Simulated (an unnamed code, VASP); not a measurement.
# Sn5H in VASP and in the unnamed code

```
Sn H
1.0
     0.00000    4.36587    4.36587
     4.36587    0.00000    4.36587
     4.36587    4.36587    0.00000
Sn H
5 1
Direct
  0.12544 0.12544 0.62368
  0.12544 0.62368 0.12544
  0.75000 0.75000 0.75000
  0.12544 0.12544 0.12544
  0.62368 0.12544 0.12544
  0.50000 0.50000 0.50000
```

Change from the starting cell: species swapped into the HfNi5 type (F-43m, No. 216).

Alike in both runs: functional PBE; k mesh 8 × 8 × 8; occupations gaussian, width 0.1 eV; no spin polarisation.

The unnamed code relaxed the structure, and its values are those at the end. VASP's run is a single point on that final structure, the one shown.

|  | VASP | unnamed code |
| --- | --- | --- |
| version | VASP 6.6.1 | unnamed code |
| potentials or method | VASP PAW PBE potentials, release 64 (Sn_d, H) | scalar-relativistic, plane waves, PAW |
| plane-wave cutoff (eV) | 520 | 420 |
| valence electrons in the cell | 71 | 71 |

|  | VASP | unnamed code | unnamed code less VASP |
| --- | --- | --- | --- |
| gap on the k mesh at the Fermi level (eV) | none | none | - |
| pressure (GPa) | -0.1 | 0.0 | +0.07 |

A gap of «none» marks a metal or a gap that the smearing closes.

How long it took:

- unnamed code: 186 s of wall time on 1 thread of an AMD EPYC (Zen 3), started by `dft run input.yaml --threads 1 --pin off --max-ram 2560MiB --backend cpu --events-out ev --progress --plain --runs-dir out`.

Each run was timed once on a shared host, so it is rough. The unnamed code's time covers its whole relaxation, of 4 steps. The unnamed code was a development build.
